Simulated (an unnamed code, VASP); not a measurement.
# One calculation of Sc5Mo, two programs

```
CELL_PARAMETERS angstrom
0.00000 4.72292 4.72292
4.72292 0.00000 4.72292
4.72292 4.72292 0.00000
ATOMIC_POSITIONS crystal
Sc 0.61317 0.16048 0.61317
Sc 0.61317 0.61317 0.61317
Sc 0.16048 0.61317 0.61317
Sc 0.61317 0.61317 0.16048
Sc 0.25000 0.25000 0.25000
Mo 0.75000 0.75000 0.75000
```

Alike in both runs: functional PBE; k mesh 8 × 8 × 8; occupations gaussian, width 0.1 eV; collinear spin.

The unnamed code relaxed the structure, and its values are those at the end. VASP's run is a single point on that final structure, the one shown.

|  | VASP | unnamed code |
| --- | --- | --- |
| version | VASP 6.6.1 | unnamed code |
| potentials or method | VASP PAW PBE potentials, release 64 (Sc_sv, Mo_sv) | scalar-relativistic, plane waves, PAW |
| plane-wave cutoff (eV) | 520 | 420 |
| valence electrons in the cell | 69 | 69 |

```csv
,VASP,unnamed code,unnamed code less VASP
gap on the k mesh at the Fermi level (eV),none,none,-
pressure (GPa),0.4,0.0,-0.40
rms of the force components (eV/Å),0.093,0.000,-0.0934
net moment per atom (μB),0.01,0.00,-0.010
```

A gap of «none» marks a metal or a gap that the smearing closes. The unnamed code's warnings: seeded moment not kept.

How long it took:

- unnamed code: 7.4 min of wall time on 1 thread of an Arm Neoverse V1, started by `dft run input.yaml --threads 1 --pin off --max-ram 2560MiB --backend cpu --events-out ev --progress --plain --runs-dir out`.

Each time is that of a single run on a shared host, so it is rough. The unnamed code's time covers its whole relaxation, of 5 steps. The unnamed code was a development build.
